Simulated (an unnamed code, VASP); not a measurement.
One calculation of RbIr, two programs

File INCAR:

```
SYSTEM = RbIr
ALGO = Normal
EDIFF = 1E-7
EDIFFG = -0.04
ENCUT = 500
GGA = PE
GGA_COMPAT = .FALSE.
IBRION = 2
ISIF = 3
ISMEAR = 0
LASPH = .TRUE.
LCHARG = .FALSE.
LREAL = .FALSE.
LWAVE = .FALSE.
NELM = 120
NELMIN = 4
NSW = 90
PREC = Accurate
SIGMA = 0.1
```

File KPOINTS:

```
k-points
0
G
  4 4 4
  0 0 0
```

Contents of POSCAR:

```
RbIr
1.0
    0.0000000000      3.8827962753      3.8827962753
    3.8827962753      0.0000000000      3.8827962753
    3.8827962753      3.8827962753      0.0000000000
Rb Ir
2 2
Direct
    0.5000000000      0.5000000000      0.5000000000
    0.7500000000      0.7500000000      0.7500000000
    0.0000000000      0.0000000000      0.0000000000
    0.2500000000      0.2500000000      0.2500000000
```

Input for the unnamed code:

```yaml
crystal:
  lattice:
    - [0.0, 3.8827962753, 3.8827962753]
    - [3.8827962753, 0.0, 3.8827962753]
    - [3.8827962753, 3.8827962753, 0.0]
  atoms:
    - { symbol: Rb, position: [0.5, 0.5, 0.5] }
    - { symbol: Rb, position: [0.75, 0.75, 0.75] }
    - { symbol: Ir, position: [0.0, 0.0, 0.0] }
    - { symbol: Ir, position: [0.25, 0.25, 0.25] }
basis:
  ecutwfc: 420
kpoints:
  mp_grid: { grid: [4, 4, 4] }
hamiltonian:
  xc: pbe
scf:
  occupations: { method: gaussian, width: 0.1 }
  lower_state_search: "off"
output:
  forces: true
  stress: true
  eigenvalues: true
relax:
  adjacent_minimum: "off"
  f_tol: 0.04
  max_steps: 70
  cell: { stress_tol: 0.4 }
```

Alike in both runs: task relaxation of cell and atoms; functional PBE; k mesh 4 × 4 × 4; occupations gaussian, width 0.1 eV; no spin polarisation.

|  | VASP | unnamed code |
| --- | --- | --- |
| version | VASP 6.6.1 | unnamed code |
| potentials or method | VASP PAW PBE potentials, release 64 (Rb_sv, Ir), cutoff 500 eV | scalar-relativistic, plane waves, PAW |
| valence electrons in the cell | 36 | 52 |

|  | VASP | unnamed code | unnamed code less VASP |
| --- | --- | --- | --- |
| gap on the k mesh at the Fermi level, each at its own relaxed structure (eV) | none | none | - |
| relaxed volume (Å³/atom) | 24.40 | 24.27 | -0.132 |
| relaxed cell length with the largest relative difference (Å) | 5.168 | 5.159 | -0.0094 |

A gap of «none» marks a metal or a gap that the smearing closes. VASP's potentials hold 36 valence electrons a cell and the unnamed code's 52, so a difference there can come from the potentials and not from the codes.

Spin-orbit coupling is off throughout. Noted on VASP's run: the volume moved by over 15 %.

Cost of the runs:

- unnamed code: 4.8 s of wall time on 1 thread of an Intel Xeon 6975P-C (Granite Rapids), started by `dft run input.yaml --threads 1 --pin off --max-ram 2560MiB --backend cpu --events-out ev --progress --plain --runs-dir out`.

Each time is that of a single run on a host shared with other jobs, which can slow it. The unnamed code's time covers its whole relaxation, of 5 steps. The unnamed code was a development build. These times show the scale of the cost.
